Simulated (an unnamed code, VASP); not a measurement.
**Cd3Se in VASP and in the unnamed code**

```
Cd Se
1.0
    -2.04095    2.04095    6.08708
     2.04095   -2.04095    6.08708
     2.04095    2.04095   -6.08708
Cd Se
3 1
Direct
  0.50000 0.50000 0.00000
  0.25000 0.75000 0.50000
  0.75000 0.25000 0.50000
  0.00000 0.00000 0.00000
```

Alike in both runs: task single point; functional PBEsol; k mesh 9 × 9 × 9; occupations fermi-dirac, width 0.05 eV; no spin polarisation.

|  | VASP | unnamed code |
| --- | --- | --- |
| version | VASP 6.6.1 | unnamed code |
| potentials or method | VASP PAW PBE potentials, release 64 (Cd, Se), cutoff 520 eV | all-electron LAPW, scalar-relativistic |

|  | VASP | unnamed code | unnamed code less VASP |
| --- | --- | --- | --- |
| gap on the k mesh at the Fermi level (eV) | none | none | - |
| pressure (GPa) | -3.5 | -3.7 | -0.24 |
| traceless stress, the component that is largest in VASP (GPa) | 1.53 | 1.67 | +0.142 |

VASP's potentials were made for PBE, not for PBEsol. A gap of «none» marks a metal or a gap that the smearing closes. The unnamed code ran all-electron here, and VASP with PAW potentials.

Time and hardware:

- unnamed code: 44 s of wall time on 2 threads of an Arm Neoverse V2, started by `dft run input.yaml --threads 2 --pin off --max-ram 8192MiB --backend cpu --events-out ev --progress --plain --runs-dir out`.

Each time is that of a single run on a shared host, so it is rough. A run may also have computed things that aren't shown. The unnamed code was a development build. These times show the scale of the cost.
